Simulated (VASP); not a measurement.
Input of a VASP 6.6.1 run:

File INCAR:

```
SYSTEM = Ti7SiO15
ALGO = Normal
EDIFF = 1E-6
ENCUT = 1000
GGA = PE
GGA_COMPAT = .FALSE.
ISIF = 2
ISMEAR = -1
LASPH = .TRUE.
LCHARG = .FALSE.
LREAL = Auto
LWAVE = .FALSE.
NBANDS = 106
NELM = 120
PREC = Accurate
SIGMA = 0.01
```

Contents of KPOINTS:

```
k-points
0
G
  1 1 1
  0 0 0
```

The input POSCAR:

```
Ti7SiO15
1.0
    4.6435389800      4.6435389800      0.0000000000
   -4.6435389800      4.6435389800      0.0000000000
    0.0000000000      0.0000000000      5.9273749100
Ti Si O
7 1 15
Direct
    0.0110007691      0.4977706680      0.0418789099
    0.4995254718      0.0251549520      0.0023222759
   -0.0020690038      0.0006694248      0.2834563404
    0.0065407010      0.5016092274      0.5404981208
    0.4911590082      0.0222806356      0.5137231989
   -0.0072236930     -0.0034466169      0.7831375728
    0.5027843010      0.5135058649      0.7633851526
    0.5485408890      0.5119132218      0.2935236975
    0.1856985596      0.4971007049      0.2591710535
    0.7033889484      0.0067461477      0.2096616156
   -0.0043842638      0.2040218687     -0.0227282738
   -0.0038556799      0.7899724791     -0.0205541242
    0.4947383902      0.6086263111      0.0456247503
    0.2937753954      0.0079263898      0.2116505230
    0.8000754416      0.4954831886      0.2571156748
    0.2054565503      0.4924443425      0.7503647175
    0.6941522433     -0.0022235196      0.7250938342
    0.0004495494      0.2004020003      0.4862069708
    0.5051961468      0.6956418400      0.4835587496
   -0.0008343852      0.7955889928      0.4855218446
    0.5020765434      0.3053229457      0.4485223291
    0.2961938095     -0.0027536110      0.7277702297
    0.7863067406      0.4922491250      0.7258830537
```

Potentials or basis: VASP PAW PBE potentials, release 64 (Ti_sv, Si, O_h).

Run with:

```console
$ cat potpaw_PBE.64/Ti_sv/POTCAR potpaw_PBE.64/Si/POTCAR potpaw_PBE.64/O_h/POTCAR > POTCAR
$ mpirun -np 1 vasp_gam > vasp.out
```

Q: Estimate the largest force.

A: 0.562 eV/Å.

Q: What does it give for the pressure?

A: 4.3 GPa.

Forces on the atoms (eV/Å):
```
Ti  -0.011 -0.082 -0.073
Ti  -0.055  0.080 -0.039
Ti   0.014 -0.043 -0.080
Ti   0.001 -0.040 -0.039
Ti  -0.039  0.024 -0.061
Ti   0.052 -0.043 -0.052
Ti   0.014  0.007 -0.029
Si  -0.054  0.000 -0.058
O    0.121  0.044  0.047
O    0.010  0.010  0.045
O    0.023 -0.018  0.046
O    0.053 -0.043  0.056
O   -0.383  0.411  0.010
O   -0.009  0.001  0.043
O    0.011 -0.080 -0.013
O    0.064 -0.054  0.037
O    0.071 -0.001  0.046
O    0.012 -0.004  0.046
O    0.011 -0.038  0.054
O    0.044 -0.048  0.034
O   -0.041  0.012 -0.111
O    0.030 -0.043  0.038
O    0.063 -0.052  0.051
```

Caveat: the k points lie up to 1.06 Å⁻¹ apart, too coarse for converged energies, forces and pressures.

Timing: the PBE single point behind this (23 atoms in its input) took 3.4 min (wall time) on one MPI rank of Intel Xeon Platinum 8259CL (Skylake/Cascade Lake). The host was shared, so the time is rough.
